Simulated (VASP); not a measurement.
# Os: electric field gradients with PBEsol

Os:

```
Os
1.0
     0.00000    1.90610    1.94500
     1.90610    0.00000    1.94500
     1.90610    1.90610    0.00000
Os
1
Direct
  0.00000 0.00000 0.00000
```

This cell differs from its parent crystal: equal xx and yy strain of -2 %.

| Quantity | Value |
| --- | --- |
| Program | VASP 6.6.1 |
| Task | electric field gradients |
| Functional | PBEsol |
| Potentials or basis | VASP PAW PBE potentials, release 64 (Os) |
| Cutoff | 520 eV |
| k mesh | 14 × 14 × 14 |
| Occupations | fermi-dirac, width 0.05 eV |
| Spin | no spin polarisation |
| Dipole correction | no |
| Further INCAR settings | ALGO = Normal; EDIFF = 1e-08; NBANDS = 10 |

| Property | Result |
| --- | --- |
| Pressure | -4.9 GPa |
| Band gap on the k mesh | zero (bands 4 and 5 overlap by 3.77 eV) |
| Largest electric field gradient by atom | Os +5.0 V/Å² |

Stress tensor (GPa, compression positive):
```
-2.86  0.00  0.00
 0.00 -2.86  0.00
 0.00  0.00 -9.00
```

Levels at points of the mesh, in eV from the Fermi level:
```tsv
k point	band 1	band 2	band 3	band 4	band 5	band 6	band 7	band 8	band 9
(0.00, 0.00, 0.00)	-10.74	-3.12	-2.82	-2.82	-0.10	0.28	14.33	19.61	20.29
(0.50, 0.00, 0.00)	-7.60	-3.23	-2.93	-0.20	2.40	2.56	8.92	13.84	20.19
(0.50, 0.50, 0.00)	-7.49	-6.75	2.07	2.46	3.15	3.15	11.79	12.48	12.48
(0.50, 0.00, 0.50)	-7.48	-6.77	2.43	2.51	3.01	3.32	11.99	12.26	12.34
```

Electric field gradients, principal values (V/Å²):
| atom | least | middle | greatest (by size) |
| --- | --- | --- | --- |
| 1 Os | -2.496 | -2.497 | 4.993 |

Wall time 32 s on 1 thread of Intel(R) Xeon(R) Processor (Emerald Rapids), with other jobs on the host, peak memory 0.15 GiB.

Caveat: the cell differs from its parent crystal (equal xx and yy strain of -2 %); the stress differs along the axes, from -9 to -3 GPa; without QUAD_EFG the Cq values of the log hold for a quadrupole moment of 1 mb, not for the nuclei; the PAW data sets were made with another functional, which shifts forces and pressure a little; spin-orbit coupling is left out, which moves the levels of the heavy elements.
